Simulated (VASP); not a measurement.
**KNbO2: single point with PBE**

The system is KNbO2.

```
CELL_PARAMETERS angstrom
3.02935 0.00058 0.00030
-1.51418 2.62219 -0.00027
0.00180 -0.00073 13.26989
ATOMIC_POSITIONS crystal
K 0.00001 0.00003 0.25000
K 0.99999 0.99998 0.75000
Nb 0.99999 0.99999 0.00000
Nb 0.00000 0.99999 0.50000
O 0.66651 0.33312 0.40037
O 0.66651 0.33312 0.90037
O 0.33350 0.66688 0.09963
O 0.33349 0.66687 0.59963
```

```
Program                : VASP 6.6.1
Task                   : single point
Functional             : PBE
Potentials or basis    : VASP PAW PBE potentials, release 64 (K_sv, Nb_sv, O)
Cutoff                 : 520 eV
k mesh                 : 12 × 12 × 2
Occupations            : gaussian, width 0.2 eV
Spin                   : no spin polarisation
Dipole correction      : no
Further INCAR settings : ALGO = Normal; EDIFF = 1e-07; NBANDS = 44
```

```
Pressure               : 0.2 GPa
Largest force          : 0.032 eV/Å
Band gap on the k mesh : zero (bands 34 and 35 overlap by 0.91 eV)
```

Forces on the atoms (eV/Å):
```
K    0.000  0.000  0.000
K    0.000  0.000  0.000
Nb   0.000  0.000  0.000
Nb   0.000  0.000  0.000
O    0.000  0.000  0.032
O    0.000  0.000  0.032
O    0.000  0.000 -0.032
O    0.000  0.000 -0.032
```

Stress tensor (GPa, compression positive):
```
 0.11 -0.01 -0.01
-0.01  0.12  0.00
-0.01  0.00  0.23
```

Levels at points of the mesh, in eV from the Fermi level:
| k point | band 30 | band 31 | band 32 | band 33 | band 34 | band 35 | band 36 | band 37 | band 38 | band 39 |
| --- | --- | --- | --- | --- | --- | --- | --- | --- | --- | --- |
| (0.00, 0.00, 0.00) | -3.59 | -3.54 | -3.53 | -0.54 | 0.01 | 0.16 | 0.16 | 0.18 | 0.19 | 1.98 |
| (0.50, 0.00, 0.00) | -4.45 | -4.07 | -3.96 | -1.79 | -1.54 | 1.97 | 2.13 | 2.67 | 2.70 | 2.75 |
| (0.00, 0.50, 0.00) | -4.45 | -4.08 | -3.96 | -1.79 | -1.54 | 1.97 | 2.13 | 2.67 | 2.70 | 2.75 |
| (0.50, 0.50, 0.00) | -4.45 | -4.07 | -3.96 | -1.79 | -1.54 | 1.97 | 2.13 | 2.67 | 2.70 | 2.75 |
| (0.00, 0.00, 0.50) | -3.57 | -3.56 | -3.56 | -0.27 | -0.27 | 0.17 | 0.17 | 0.18 | 0.18 | 2.08 |
| (0.50, 0.00, 0.50) | -4.68 | -4.01 | -4.01 | -1.66 | -1.66 | 2.05 | 2.05 | 2.70 | 2.70 | 2.75 |
| (0.00, 0.50, 0.50) | -4.68 | -4.02 | -4.02 | -1.66 | -1.66 | 2.04 | 2.04 | 2.70 | 2.70 | 2.75 |
| (0.50, 0.50, 0.50) | -4.68 | -4.02 | -4.02 | -1.66 | -1.66 | 2.04 | 2.04 | 2.70 | 2.70 | 2.75 |

Wall time 7.9 min on 1 thread of Intel(R) Xeon(R) 6975P-C (Granite Rapids), on a shared host, peak memory 0.64 GiB.
